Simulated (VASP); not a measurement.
# TaF (P4/nmm) in VASP: single point with PBE

Aim: the single point of TaF with PBE.

Program: VASP 6.6.1. These are calculated values, not measurements. Logs are shortened: lines on timing, memory, paths and dates and some standing lists are left out, and cuts for length are marked.

## Step 1: The cell of the first run

The structure is tetragonal, space group P4/nmm (No. 129). The conventional cell has a = 2.768 Å, b = 2.768 Å, c = 7.497 Å, α = 90.00°, β = 90.00°, γ = 90.00°. Ta (site symmetry 4mm) has 4 F at 2.41 Å and 8 Ta at 2.77 to 2.94 Å within 3.2 Å. F (site symmetry 4mm) has 4 Ta at 2.41 Å and 8 F at 2.77 to 3.17 Å within 3.2 Å.

## Step 2: Single point, PBE

File INCAR:

```
PREC     = Accurate       # precision mode
ENCUT    = 600            # plane-wave cutoff, eV
EDIFF    = 1E-6           # SCF threshold, eV
ISMEAR   = 0              # smearing method
SIGMA    = 0.2            # smearing width, eV
LREAL    = F              # projectors in reciprocal space
LASPH    = T              # aspherical terms in the spheres
NELM     = 120            # most SCF steps
ALGO     = Normal         # electronic algorithm
ISIF     = 2              # what is computed and relaxed
LWAVE    = F              # write WAVECAR
LCHARG   = F              # write CHGCAR
GGA      = PE             # functional
NBANDS   = 26             # bands
GGA_COMPAT= F
```

File KPOINTS:

```
Automatic mesh
0
Gamma
  6 6 4
```

File POSCAR:

```
TaF
1.0
    2.7676277004      0.0000000000      0.0000000000
    0.0000000000      2.7676277004      0.0000000000
    0.0000000000      0.0000000000      7.4966778339
Ta F
2 2
Direct
    0.0000000000      0.5000000000      0.8533002804
    0.5000000000      0.0000000000      0.1466997196
    0.5000000000      0.0000000000      0.6664192157
    0.0000000000      0.5000000000      0.3335807843
```

Potentials or basis: VASP PAW PBE potentials, release 64 (Ta_pv, F).

The run is started by

```console
$ cat potpaw_PBE.64/Ta_pv/POTCAR potpaw_PBE.64/F/POTCAR > POTCAR
$ mpirun -np 1 vasp_std > vasp.out
```

OUTCAR:

```text
PREC = Accurate
   ENCUT = 600
   EDIFF = 1E-6
   ISMEAR = 0
   LREAL = F
   LASPH = T
   NELM = 120
   ISIF = 2
   GGA = PE

 ion  position               nearest neighbor table
   1  0.000  0.500  0.853-   3 2.41   3 2.41   3 2.41   3 2.41   2 2.94   2 2.94   2 2.94   2 2.94

   2  0.500  0.000  0.147-   4 2.41   4 2.41   4 2.41   4 2.41   1 2.94   1 2.94   1 2.94   1 2.94

   3  0.500  0.000  0.666-   1 2.41   1 2.41   1 2.41   1 2.41
   4  0.000  0.500  0.334-   2 2.41   2 2.41   2 2.41   2 2.41

  LATTYP: Found a simple tetragonal cell.
 ALAT       =     2.7676277004
 C/A-ratio  =     2.7087016916

  Lattice vectors:

 A1 = (   2.7676277004,   0.0000000000,   0.0000000000)
 A2 = (   0.0000000000,   2.7676277004,   0.0000000000)
 A3 = (   0.0000000000,   0.0000000000,   7.4966778339)

Analysis of symmetry for initial positions (statically):
=====================================================================
 Subroutine PRICEL returns:
 Original cell was already a primitive cell.

 Routine SETGRP: Setting up the symmetry group for a
 simple tetragonal supercell.

 Subroutine GETGRP returns: Found 16 space group operations
 (whereof  8 operations were pure point group operations)
 out of a pool of 16 trial point group operations.

The static configuration has the point symmetry D_2d.
 The point group associated with its full space group is D_4h.

Analysis of symmetry for dynamics (positions and initial velocities):
=====================================================================
 Subroutine PRICEL returns:
 Original cell was already a primitive cell.

 Routine SETGRP: Setting up the symmetry group for a
 simple tetragonal supercell.

 Subroutine GETGRP returns: Found 16 space group operations
 (whereof  8 operations were pure point group operations)
 out of a pool of 16 trial point group operations.

The dynamic configuration has the point symmetry D_2d.
 The point group associated with its full space group is D_4h.

 Subroutine INISYM returns: Found 16 space group operations
 (whereof  8 operations are pure point group operations),
 and found     1 'primitive' translations

----------------------------------------------------------------------------------------

                                     Primitive cell

  volume of cell :      57.4228

  direct lattice vectors                    reciprocal lattice vectors
     2.767627700  0.000000000  0.000000000     0.361320274  0.000000000  0.000000000
     0.000000000  2.767627700  0.000000000     0.000000000  0.361320274  0.000000000
     0.000000000  0.000000000  7.496677834     0.000000000  0.000000000  0.133392420

  length of vectors
     2.767627700  2.767627700  7.496677834     0.361320274  0.361320274  0.133392420

  position of ions in fractional coordinates (direct lattice)
     0.000000000  0.500000000  0.853300280
     0.500000000  0.000000000  0.146699720
     0.500000000  0.000000000  0.666419216
     0.000000000  0.500000000  0.333580784

  ion indices of the primitive-cell ions
   primitive index   ion index
                 1           1
                 2           2
                 3           3
                 4           4

----------------------------------------------------------------------------------------

 KPOINTS: Automatic mesh

Automatic generation of k-mesh.
 Grid dimensions read from file:
 generate k-points for:    6    6    4

 Generating k-lattice:

  Cartesian coordinates                     Fractional coordinates (reciprocal lattice)
     0.060220046  0.000000000  0.000000000     0.166666667  0.000000000  0.000000000
     0.000000000  0.060220046  0.000000000     0.000000000  0.166666667  0.000000000
     0.000000000  0.000000000  0.033348105     0.000000000  0.000000000  0.250000000

  Length of vectors
     0.060220046  0.060220046  0.033348105

  Shift w.r.t. Gamma in fractional coordinates (k-lattice)
     0.000000000  0.000000000  0.000000000

 Subroutine IBZKPT returns following result:
 ===========================================

 Found     30 irreducible k-points:

 Following reciprocal coordinates:
            Coordinates               Weight
  0.000000  0.000000  0.000000      1.000000
  0.166667  0.000000  0.000000      4.000000
  0.333333  0.000000  0.000000      4.000000
  0.500000  0.000000  0.000000      2.000000
  0.166667  0.166667  0.000000      4.000000
  0.333333  0.166667  0.000000      8.000000
[... 16 lines left out ...]
  0.333333  0.000000  0.500000      4.000000
  0.500000  0.000000  0.500000      2.000000
 [... further k-points ...]
   k-points           NKPTS =     30   k-points in BZ     NKDIM =     30   number of bands    NBANDS=     26
   number of dos      NEDOS =    301   number of ions     NIONS =      4
   total plane-waves  NPLWV =  34560
   dimension x,y,z NGX =    24 NGY =   24 NGZ =   60
   dimension x,y,z NGXF=    48 NGYF=   48 NGZF=  120
   ions per type =               2   2
   NGX,Y,Z   is equivalent  to a cutoff of  14.42, 14.42, 13.31 a.u.
   NGXF,Y,Z  is equivalent  to a cutoff of  28.83, 28.83, 26.61 a.u.
 SYSTEM =  unknown system
   PREC   = accura    normal or accurate (medium, high low for compatibility)
   ISTART =      0    job   : 0-new  1-cont  2-samecut
   ICHARG =      2    charge: 1-file 2-atom 10-const
   ISPIN  =      1    spin polarized calculation?
   LNONCOLLINEAR =      F non collinear calculations
   LSORBIT =      F    spin-orbit coupling
   LASPH  =      T    aspherical Exc in radial PAW
   ENCUT  =  600.0 eV  44.10 Ry    6.64 a.u.   5.53  5.53 14.97*2*pi/ulx,y,z
   NELM   =    120;   NELMIN=  2; NELMDL= -5     # of ELM steps
   EDIFF  = 0.1E-05   stopping-criterion for ELM
   LREAL  =      F    real-space projection
   EDIFFG = 0.1E-04   stopping-criterion for IOM
   NSW    =      0    number of steps for IOM
   IBRION =     -1    ionic relax: 0-MD 1-quasi-New 2-CG
   NFREE  =      0    steps in history (QN), initial steepest desc. (CG)
   ISIF   =      2    stress and relaxation
   ISYM   =      2    0-nonsym 1-usesym 2-fastsym
   POTIM  = 0.5000    time-step for ionic-motion
   TEBEG  =    0.0;   TEEND  =   0.0 temperature during run
   PSTRESS=    0.0 pullay stress
   NELECT =      36.0000    total number of electrons
   NUPDOWN=      -1.0000    fix difference up-down
   EMIN   =  10.00;   EMAX   =-10.00  energy-range for DOS
   EFERMI =   0.00;   METHOD = LEGACY
   ISMEAR =     0;   SIGMA  =   0.20  broadening in eV -4-tet -1-fermi 0-gaus
   EFERMI_NEDOS =   21; number of points for ismear=-14 and -15
   IALGO  =     38    algorithm
   IMIX   =      4    mixing-type and parameters
     AMIX     =   0.40;   BMIX     =  1.00
     AMIX_MAG =   1.60;   BMIX_MAG =  1.00
  volume/ion in A,a.u.               =      14.36        96.88
  Fermi-wavevector in a.u.,A,eV,Ry     =   1.401138  2.647767 26.710793  1.963188
  Thomas-Fermi vector in A             =   2.524029
   LORBIT       =      0    0 simple, 1 ext, 2 COOP (PROOUT), +10 PAW based schemes
   GGA     = PE    functional components
   LHFCALC =     F    Hartree Fock is set to
   AEXX    =    0.0000 exact exchange contribution
   IVDW    =     0    specifies the selected vdW correction
   LEPSILON=     F    determine dielectric tensor
   LRPA    =     F    only Hartree local field effects (RPA)
 non-spin polarized calculation
 Gauss-broadening in eV      SIGMA  =   0.20
  energy-cutoff  :      600.00
  volume of cell :       57.42
 maximum number of plane-waves:      1950
 NGX is ok and might be reduce to    24

 number of electron      36.0000008 magnetization

 Free energy of the ion-electron system (eV)
  ---------------------------------------------------
  ext. energy  EPLUGINS =         0.00000000
  ---------------------------------------------------
  free energy    TOTEN  =       -33.02135142 eV

  energy without entropy =      -33.02017096  energy(sigma->0) =      -33.02076119

 E-fermi :   5.0077     XC(G=0): -11.2235

 val. band max:        4.6349540951   @ k =   0.3333   0.1667   0.5000
 cond. band min:       5.2597908012   @ k =   0.0000   0.0000   0.5000
 fundamental gap:      0.6248367061
 Fermi energy:         5.0076886328

 k-point     1 :       0.0000    0.0000    0.0000
  band No.  band energies     occupation
      1     -30.4980      2.00000
      2     -29.9188      2.00000
      3     -29.5507      2.00000
      4     -29.5507      2.00000
      5     -29.3870      2.00000
      6     -29.3870      2.00000
[... 18 lines left out ...]
     25       9.9551      0.00000
     26       9.9553      0.00000

 k-point     2 :       0.1667    0.0000    0.0000
  band No.  band energies     occupation
      1     -30.4335      2.00000
      2     -30.0185      2.00000
      3     -29.7305      2.00000
      4     -29.6864      2.00000
      5     -29.5148      2.00000
      6     -29.3724      2.00000
[... 18 lines left out ...]
     25       9.6539      0.00000
     26       9.8595      0.00000

 k-point     3 :       0.3333    0.0000    0.0000
  band No.  band energies     occupation
      1     -30.4506      2.00000
      2     -30.4372      2.00000
      3     -30.0866      2.00000
      4     -29.8475      2.00000
      5     -29.4341      2.00000
      6     -29.3513      2.00000
[... 18 lines left out ...]
     25       9.4003      0.00000
     26      10.5173      0.00000

 k-point     4 :       0.5000    0.0000    0.0000
  band No.  band energies     occupation
      1     -30.6655      2.00000
      2     -30.6655      2.00000
      3     -29.9673      2.00000
      4     -29.9673      2.00000
      5     -29.3671      2.00000
      6     -29.3671      2.00000
[... 18 lines left out ...]
     25      11.0327      0.00000
     26      11.0327      0.00000
[... 496 lines left out ...]
      1     -30.4329      2.00000
      2     -30.0191      2.00000
      3     -29.7306      2.00000
      4     -29.6863      2.00000
      5     -29.5148      2.00000
      6     -29.3724      2.00000
[... 18 lines left out ...]
     25       9.6591      0.00000
     26       9.8649      0.00000

 k-point    23 :       0.3333    0.0000    0.5000
  band No.  band energies     occupation
      1     -30.4509      2.00000
      2     -30.4373      2.00000
      3     -30.0861      2.00000
      4     -29.8477      2.00000
      5     -29.4341      2.00000
      6     -29.3513      2.00000
[... 18 lines left out ...]
     25       9.4005      0.00000
     26       9.8070      0.00000

 k-point    24 :       0.5000    0.0000    0.5000
  band No.  band energies     occupation
      1     -30.6656      2.00000
      2     -30.6656      2.00000
      3     -29.9672      2.00000
      4     -29.9672      2.00000
      5     -29.3671      2.00000
      6     -29.3671      2.00000
[... 18 lines left out ...]
     25      10.6195      0.00000
     26      10.6195      0.00000

 [... further k-points ...]
[... 5 lines left out ...]
  --------------------------------------------------------------------------------------
  -------------------------------------------------------------------------------------
  Total        0.0657220      0.0657220      0.1934204      0.0000000      0.0000000      0.0000000
  in kB        1.8337389      1.8337389      5.3967062      0.0000000      0.0000000      0.0000000
  external PRESSURE =       3.0213947 kB  Pullay stress =       0.0000000 kB

 VOLUME and BASIS-vectors are now :
 -----------------------------------------------------------------------------
  energy-cutoff  :      600.00
  volume of cell :       57.42
      direct lattice vectors                 reciprocal lattice vectors
     2.767627700  0.000000000  0.000000000     0.361320274  0.000000000  0.000000000
     0.000000000  2.767627700  0.000000000     0.000000000  0.361320274  0.000000000
     0.000000000  0.000000000  7.496677834     0.000000000  0.000000000  0.133392420

 POSITION                                       TOTAL-FORCE (eV/Angst)
 -----------------------------------------------------------------------------------
      0.00000      1.38381      6.39692        -0.000000     -0.000000     -0.005828
      1.38381      0.00000      1.09976         0.000000     -0.000000      0.005828
      1.38381      0.00000      4.99593        -0.000000     -0.000000     -0.002388
      0.00000      1.38381      2.50075         0.000000      0.000000      0.002388
 -----------------------------------------------------------------------------------
    total drift:                                0.000000      0.000000      0.000000

  FREE ENERGIE OF THE ION-ELECTRON SYSTEM (eV)
  ---------------------------------------------------
  free  energy   TOTEN  =       -33.0213514205 eV

  energy  without entropy=      -33.0201709609  energy(sigma->0) =      -33.02076119
```

Wall time 54 s (1 thread of Intel Xeon (Emerald Rapids), shared host); peak memory 0.2 GiB.

What came out:

- Free energy: -33.0214 eV
- Pressure: 0.3 GPa
- Largest force: 0.006 eV/Å
- Band gap on the k mesh: 0.62 eV (least direct gap 1.01 eV)

Forces in eV/Å, atoms in the order of the input:
```
Ta   0.000  0.000 -0.006
Ta   0.000  0.000  0.006
F    0.000  0.000 -0.002
F    0.000  0.000  0.002
```

Stress tensor (GPa, compression positive):
```
0.18 0.00 0.00
0.00 0.18 0.00
0.00 0.00 0.54
```

Caveat: spin-orbit coupling is left out, which moves the levels of the heavy elements. A k mesh can miss the band edges.
